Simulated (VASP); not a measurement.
Crystal: Mg5Te2.

```
CELL_PARAMETERS angstrom
3.43521 1.98332 4.41268
-3.43521 1.98332 4.41268
0.00000 -3.96664 4.41268
ATOMIC_POSITIONS crystal
Mg 0.50000 0.50000 0.50000
Mg 0.00000 0.00000 0.50000
Mg 0.50000 0.00000 0.00000
Mg 0.00000 0.50000 0.00000
Mg 0.00000 0.00000 0.00000
Te 0.31158 0.31158 0.31158
Te 0.68842 0.68842 0.68842
```

The cell was generated, and may not be a known phase.

```yaml
Program: VASP 6.6.1
Task: relaxation of cell and atoms
Functional: PBE
Potentials_or_basis: VASP PAW PBE potentials, release 64 (Mg, Te)
Cutoff: 600 eV
k_mesh: 3 × 3 × 3
Occupations: gaussian, width 0.2 eV
Spin: no spin polarisation
```

At the start: pressure 6.8 GPa; volume 25.77 Å³/atom.

Question: How do energy, volume and symmetry change on relaxing?

Answer: Over 7 steps the energy falls by 205.7 meV/atom and the volume is 26.99 Å³/atom (+4.7 %); space group R-3m (No. 166, to 0.1 Å) before and after.

Step by step:
| step | energy change (eV) | largest force (eV/Å) | pressure (GPa) | volume (Å³) |
| --- | --- | --- | --- | --- |
| 1 | 0.0000 | 0.5285 | 6.77 | 180.38 |
| 2 | -1.1631 | 0.2931 | -1.53 | 209.38 |
| 3 | -1.1631 | 0.2922 | -1.52 | 209.31 |
| 4 | -1.2938 | 0.1910 | -1.05 | 202.54 |
| 5 | -1.4142 | 0.0068 | 0.05 | 191.51 |
| 6 | -1.4254 | 0.1273 | 0.71 | 186.58 |
| 7 | -1.4402 | 0.0156 | -0.09 | 188.91 |

Final structure:
```xyz
7
Lattice="3.2102 1.8534 5.2919 -3.2102 1.8534 5.2919 0.0000 -3.7068 5.2919" Properties=species:S:1:pos:R:3 pbc="T T T"
Mg    0.0000    0.0000    7.9379
Mg    0.0000   -1.8534    2.6460
Mg    1.6051    0.9267    2.6460
Mg   -1.6051    0.9267    2.6460
Mg    0.0000    0.0000    0.0000
Te    0.0000    0.0000    4.8647
Te    0.0000    0.0000   11.0110
```

Caveat: the k points lie up to 0.40 Å⁻¹ apart in the final cell, too coarse for converged energies and pressures of a metal.

Timing: the PBE cell relaxation behind this (7 atoms in its input) took 3.6 min on one MPI rank of Intel Xeon 8481C. Launch command: `mpirun -np 1 vasp_std > vasp.out`. The host was shared with other jobs, which can slow a run.
